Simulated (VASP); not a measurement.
# Ge (I4_1/amd) in VASP: single point with PBE

Aim: the single point of Ge with PBE.

All numbers are computed with VASP 6.6.1; they aren't measurements. Logs are shortened: lines on timing, memory, paths and dates and some standing lists are left out, and cuts for length are marked.

### 1 The cell of the first run

Symmetry: I4_1/amd, No. 141, tetragonal system. The conventional cell has a = 3.839 Å, b = 3.839 Å, c = 5.841 Å, α = 90.00°, β = 90.00°, γ = 90.00°. Within 3.2 Å of Ge (site symmetry -4m2) lie 4 Ge at 2.41 Å.

### 2 Single point, PBE (epitaxial xy strain -4.3%)

The input, INCAR:

```
PREC = Accurate
ENCUT = 500
EDIFF = 1E-6
ISMEAR = -1
SIGMA = 0.02
LREAL = F
LASPH = T
NELM = 120
ALGO = Normal
ISIF = 2
LWAVE = F
LCHARG = T
GGA = PE
LELF = T
LVHAR = T
NBANDS = 21
GGA_COMPAT = F
```

The input, KPOINTS:

```
Automatic mesh
0
Gamma
  8 8 8
```

The input, POSCAR:

```
Ge
1.0
    0.0000000000      2.7143205764      2.9202816127
    2.7143205764      0.0000000000      2.9202816127
    2.7143205764      2.7143205764      0.0000000000
Ge
2
Direct
    0.0000000000      0.0000000000      0.0000000000
    0.2500000000      0.2500000000      0.2500000000
```

Potentials or basis: VASP PAW PBE potentials, release 64 (Ge_d).

The run is started by

```
> cat potpaw_PBE.64/Ge_d/POTCAR > POTCAR
> mpirun -np 1 vasp_std > vasp.out
```

OUTCAR:

```text
PREC = Accurate
   ENCUT = 500
   EDIFF = 1E-6
   ISMEAR = -1
   LREAL = F
   LASPH = T
   NELM = 120
   ISIF = 2
   GGA = PE

 ion  position               nearest neighbor table
   1  0.000  0.000  0.000-   2 2.41   2 2.41   2 2.41   2 2.41
   2  0.250  0.250  0.250-   1 2.41   1 2.41   1 2.41   1 2.41

  LATTYP: Found a body centered tetragonal cell.
 ALAT       =     3.8386289718
 C/A-ratio  =     1.5215232491

  Lattice vectors:

 A1 = (  -2.7143205764,   0.0000000000,   2.9202816127)
 A2 = (   2.7143205764,   0.0000000000,   2.9202816127)
 A3 = (   0.0000000000,   2.7143205764,  -2.9202816127)

Analysis of symmetry for initial positions (statically):
=====================================================================
 Subroutine PRICEL returns:
 Original cell was already a primitive cell.

 Routine SETGRP: Setting up the symmetry group for a
 body centered tetragonal supercell.

 Subroutine GETGRP returns: Found 16 space group operations
 (whereof  8 operations were pure point group operations)
 out of a pool of 16 trial point group operations.

The static configuration has the point symmetry D_2d.
 The point group associated with its full space group is D_4h.

Analysis of symmetry for dynamics (positions and initial velocities):
=====================================================================
 Subroutine PRICEL returns:
 Original cell was already a primitive cell.

 Routine SETGRP: Setting up the symmetry group for a
 body centered tetragonal supercell.

 Subroutine GETGRP returns: Found 16 space group operations
 (whereof  8 operations were pure point group operations)
 out of a pool of 16 trial point group operations.

The dynamic configuration has the point symmetry D_2d.
 The point group associated with its full space group is D_4h.

 Subroutine INISYM returns: Found 16 space group operations
 (whereof  8 operations are pure point group operations),
 and found     1 'primitive' translations

----------------------------------------------------------------------------------------

                                     Primitive cell

  volume of cell :      43.0306

  direct lattice vectors                    reciprocal lattice vectors
     0.000000000  2.714320576  2.920281613    -0.184208160  0.184208160  0.171216364
     2.714320576  0.000000000  2.920281613     0.184208160 -0.184208160  0.171216364
     2.714320576  2.714320576  0.000000000     0.184208160  0.184208160 -0.171216364

  length of vectors
     3.986926246  3.986926246  3.838628972     0.311737608  0.311737608  0.311737608

  position of ions in fractional coordinates (direct lattice)
     0.000000000  0.000000000  0.000000000
     0.250000000  0.250000000  0.250000000

  ion indices of the primitive-cell ions
   primitive index   ion index
                 1           1
                 2           2

----------------------------------------------------------------------------------------

 KPOINTS: Automatic mesh

Automatic generation of k-mesh.
 Grid dimensions read from file:
 generate k-points for:    8    8    8

 Generating k-lattice:

  Cartesian coordinates                     Fractional coordinates (reciprocal lattice)
    -0.023026020  0.023026020  0.021402046     0.125000000 -0.000000000  0.000000000
     0.023026020 -0.023026020  0.021402046    -0.000000000  0.125000000  0.000000000
     0.023026020  0.023026020 -0.021402046     0.000000000  0.000000000  0.125000000

  Length of vectors
     0.038967201  0.038967201  0.038967201

  Shift w.r.t. Gamma in fractional coordinates (k-lattice)
     0.000000000  0.000000000  0.000000000

 Subroutine IBZKPT returns following result:
 ===========================================

 Found     59 irreducible k-points:

 Following reciprocal coordinates:
            Coordinates               Weight
  0.000000  0.000000  0.000000      1.000000
  0.125000 -0.000000  0.000000      8.000000
  0.250000 -0.000000  0.000000      8.000000
  0.375000 -0.000000  0.000000      8.000000
  0.500000 -0.000000  0.000000      4.000000
  0.125000  0.125000  0.000000      2.000000
[... 16 lines left out ...]
  0.250000 -0.000000  0.125000     16.000000
  0.375000 -0.000000  0.125000     16.000000
 [... further k-points ...]
   k-points           NKPTS =     59   k-points in BZ     NKDIM =     59   number of bands    NBANDS=     21
   number of dos      NEDOS =    301   number of ions     NIONS =      2
   total plane-waves  NPLWV =  25200
   dimension x,y,z NGX =    30 NGY =   30 NGZ =   28
   dimension x,y,z NGXF=    60 NGYF=   60 NGZF=   56
   ions per type =               2
   NGX,Y,Z   is equivalent  to a cutoff of  12.51, 12.51, 12.13 a.u.
   NGXF,Y,Z  is equivalent  to a cutoff of  25.02, 25.02, 24.25 a.u.
 SYSTEM =  unknown system
   PREC   = accura    normal or accurate (medium, high low for compatibility)
   ISTART =      0    job   : 0-new  1-cont  2-samecut
   ICHARG =      2    charge: 1-file 2-atom 10-const
   ISPIN  =      1    spin polarized calculation?
   LNONCOLLINEAR =      F non collinear calculations
   LSORBIT =      F    spin-orbit coupling
   LASPH  =      T    aspherical Exc in radial PAW
   ENCUT  =  500.0 eV  36.75 Ry    6.06 a.u.   7.27  7.27  7.00*2*pi/ulx,y,z
   NELM   =    120;   NELMIN=  2; NELMDL= -5     # of ELM steps
   EDIFF  = 0.1E-05   stopping-criterion for ELM
   LREAL  =      F    real-space projection
   EDIFFG = 0.1E-04   stopping-criterion for IOM
   NSW    =      0    number of steps for IOM
   IBRION =     -1    ionic relax: 0-MD 1-quasi-New 2-CG
   NFREE  =      0    steps in history (QN), initial steepest desc. (CG)
   ISIF   =      2    stress and relaxation
   ISYM   =      2    0-nonsym 1-usesym 2-fastsym
   POTIM  = 0.5000    time-step for ionic-motion
   TEBEG  =    0.0;   TEEND  =   0.0 temperature during run
   PSTRESS=    0.0 pullay stress
   NELECT =      28.0000    total number of electrons
   NUPDOWN=      -1.0000    fix difference up-down
   EMIN   =  10.00;   EMAX   =-10.00  energy-range for DOS
   EFERMI =   0.00;   METHOD = LEGACY
   ISMEAR =    -1;   SIGMA  =   0.02  broadening in eV -4-tet -1-fermi 0-gaus
   EFERMI_NEDOS =   21; number of points for ismear=-14 and -15
   IALGO  =     38    algorithm
   IMIX   =      4    mixing-type and parameters
     AMIX     =   0.40;   BMIX     =  1.00
     AMIX_MAG =   1.60;   BMIX_MAG =  1.00
  volume/ion in A,a.u.               =      21.52       145.19
  Fermi-wavevector in a.u.,A,eV,Ry     =   1.418628  2.680818 27.381796  2.012505
  Thomas-Fermi vector in A             =   2.539734
   LORBIT       =      0    0 simple, 1 ext, 2 COOP (PROOUT), +10 PAW based schemes
   GGA     = PE    functional components
   LHFCALC =     F    Hartree Fock is set to
   AEXX    =    0.0000 exact exchange contribution
   IVDW    =     0    specifies the selected vdW correction
   LEPSILON=     F    determine dielectric tensor
   LRPA    =     F    only Hartree local field effects (RPA)
 non-spin polarized calculation
  energy-cutoff  :      500.00
  volume of cell :       43.03
 maximum number of plane-waves:      1102
 NGX is ok and might be reduce to    30

 number of electron      28.0000017 magnetization

 Free energy of the ion-electron system (eV)
  ---------------------------------------------------
  ext. energy  EPLUGINS =         0.00000000
  ---------------------------------------------------
  free energy    TOTEN  =        -8.88072035 eV

  energy without entropy =       -8.88039696  energy(sigma->0) =       -8.88055866

 E-fermi :   5.7134     XC(G=0): -10.1743

 val. band max:        5.4096188643   @ k =  -0.1250   0.1250   0.0000
 cond. band min:       5.7202920106   @ k =   0.0000   0.0000   0.0000
 fundamental gap:      0.3106731464
 Fermi energy:         5.7133832710

 k-point     1 :       0.0000    0.0000    0.0000
  band No.  band energies     occupation
      1     -19.3952      2.00000
      2     -19.3952      2.00000
      3     -19.3749      2.00000
      4     -19.3530      2.00000
      5     -19.3437      2.00000
      6     -19.1335      2.00000
[... 13 lines left out ...]
     20      14.2415      0.00000
     21      15.2995      0.00000

 k-point     2 :       0.1250   -0.0000    0.0000
  band No.  band energies     occupation
      1     -19.4045      2.00000
      2     -19.3953      2.00000
      3     -19.3833      2.00000
      4     -19.3366      2.00000
      5     -19.3320      2.00000
      6     -19.1391      2.00000
[... 13 lines left out ...]
     20      13.5664      0.00000
     21      14.7213      0.00000

 k-point     3 :       0.2500   -0.0000    0.0000
  band No.  band energies     occupation
      1     -19.4176      2.00000
      2     -19.4005      2.00000
      3     -19.3818      2.00000
      4     -19.3147      2.00000
      5     -19.3140      2.00000
      6     -19.1492      2.00000
[... 13 lines left out ...]
     20      14.1336      0.00000
     21      14.1432      0.00000

 k-point     4 :       0.3750   -0.0000    0.0000
  band No.  band energies     occupation
      1     -19.4253      2.00000
      2     -19.4033      2.00000
      3     -19.3760      2.00000
      4     -19.3035      2.00000
      5     -19.3014      2.00000
      6     -19.1557      2.00000
[... 13 lines left out ...]
     20      15.0535      0.00000
     21      15.6073      0.00000

 k-point     5 :       0.5000   -0.0000    0.0000
  band No.  band energies     occupation
      1     -19.4275      2.00000
      2     -19.4035      2.00000
      3     -19.3734      2.00000
      4     -19.3008      2.00000
      5     -19.2977      2.00000
      6     -19.1576      2.00000
[... 13 lines left out ...]
     20      16.6789      0.00000
     21      16.9030      0.00000

 k-point     6 :       0.1250    0.1250    0.0000
  band No.  band energies     occupation
      1     -19.4031      2.00000
      2     -19.4031      2.00000
      3     -19.3960      2.00000
      4     -19.3343      2.00000
      5     -19.3143      2.00000
      6     -19.1681      2.00000
[... 13 lines left out ...]
     20      13.1848      0.00000
     21      16.1616      0.00000

 k-point     7 :       0.2500    0.1250    0.0000
  band No.  band energies     occupation
      1     -19.4146      2.00000
      2     -19.4139      2.00000
      3     -19.3934      2.00000
      4     -19.3196      2.00000
      5     -19.2884      2.00000
      6     -19.1913      2.00000
[... 13 lines left out ...]
     20      14.6104      0.00000
     21      15.5529      0.00000
[... 291 lines left out ...]
      1     -19.4493      2.00000
      2     -19.4416      2.00000
      3     -19.3458      2.00000
      4     -19.2848      2.00000
      5     -19.2341      2.00000
      6     -19.2143      2.00000
[... 13 lines left out ...]
     20      15.6872      0.00000
     21      18.9395      0.00000

 k-point    21 :       0.5000    0.5000    0.0000
  band No.  band energies     occupation
      1     -19.4415      2.00000
      2     -19.4415      2.00000
      3     -19.3495      2.00000
      4     -19.3495      2.00000
      5     -19.2215      2.00000
      6     -19.2215      2.00000
[... 13 lines left out ...]
     20      17.3585      0.00000
     21      18.7434      0.00000

 k-point    22 :       0.1250    0.0000    0.1250
  band No.  band energies     occupation
      1     -19.4002      2.00000
      2     -19.3996      2.00000
      3     -19.3808      2.00000
      4     -19.3419      2.00000
      5     -19.3218      2.00000
      6     -19.1455      2.00000
[... 13 lines left out ...]
     20      13.4286      0.00000
     21      14.7721      0.00000

 k-point    23 :       0.2500   -0.0000    0.1250
  band No.  band energies     occupation
      1     -19.4157      2.00000
      2     -19.3957      2.00000
      3     -19.3827      2.00000
      4     -19.3237      2.00000
      5     -19.3012      2.00000
      6     -19.1686      2.00000
[... 13 lines left out ...]
     20      14.5558      0.00000
     21      15.0673      0.00000

 k-point    24 :       0.3750   -0.0000    0.1250
  band No.  band energies     occupation
      1     -19.4290      2.00000
      2     -19.4027      2.00000
      3     -19.3684      2.00000
      4     -19.3041      2.00000
      5     -19.2883      2.00000
      6     -19.1791      2.00000
[... 13 lines left out ...]
     20      15.2496      0.00000
     21      16.3472      0.00000

 [... further k-points ...]

------------------------ aborting loop because EDIFF is reached ----------------------------------------

  FORCE on cell =-STRESS in cart. coord.  units (eV):
  Direction    XX          YY          ZZ          XY          YZ          ZX
  --------------------------------------------------------------------------------------
  -------------------------------------------------------------------------------------
  Total        2.6281324      2.6281324      0.9934215      0.0000000      0.0000000      0.0000000
  in kB       97.8545035     97.8545035     36.9885346      0.0000000      0.0000000      0.0000000
  external PRESSURE =      77.5658472 kB  Pullay stress =       0.0000000 kB

 VOLUME and BASIS-vectors are now :
 -----------------------------------------------------------------------------
  energy-cutoff  :      500.00
  volume of cell :       43.03
      direct lattice vectors                 reciprocal lattice vectors
     0.000000000  2.714320576  2.920281613    -0.184208160  0.184208160  0.171216364
     2.714320576  0.000000000  2.920281613     0.184208160 -0.184208160  0.171216364
     2.714320576  2.714320576  0.000000000     0.184208160  0.184208160 -0.171216364

 POSITION                                       TOTAL-FORCE (eV/Angst)
 -----------------------------------------------------------------------------------
      0.00000      0.00000      0.00000        -0.000000     -0.000000     -0.000000
      1.35716      1.35716      1.46014         0.000000      0.000000      0.000000
 -----------------------------------------------------------------------------------
    total drift:                                0.000000     -0.000000      0.000000

  FREE ENERGIE OF THE ION-ELECTRON SYSTEM (eV)
  ---------------------------------------------------
  free  energy   TOTEN  =        -8.8807203544 eV

  energy  without entropy=       -8.8803969644  energy(sigma->0) =       -8.88055866
```

It took 41 s on 1 thread of Intel Xeon 8481C, shared host; peak memory 0.18 GiB.

What came out:

- Free energy: -8.8807 eV
- Pressure: 7.8 GPa
- Band gap on the k mesh: 0.01 eV (least direct gap 0.24 eV)

Caveat: the cell differs from its parent crystal (epitaxial xy strain -4.3%); the stress differs along the axes, from 4 to 10 GPa.

The gap in the log of VASP goes by the Fermi energy; the results here count the filled bands.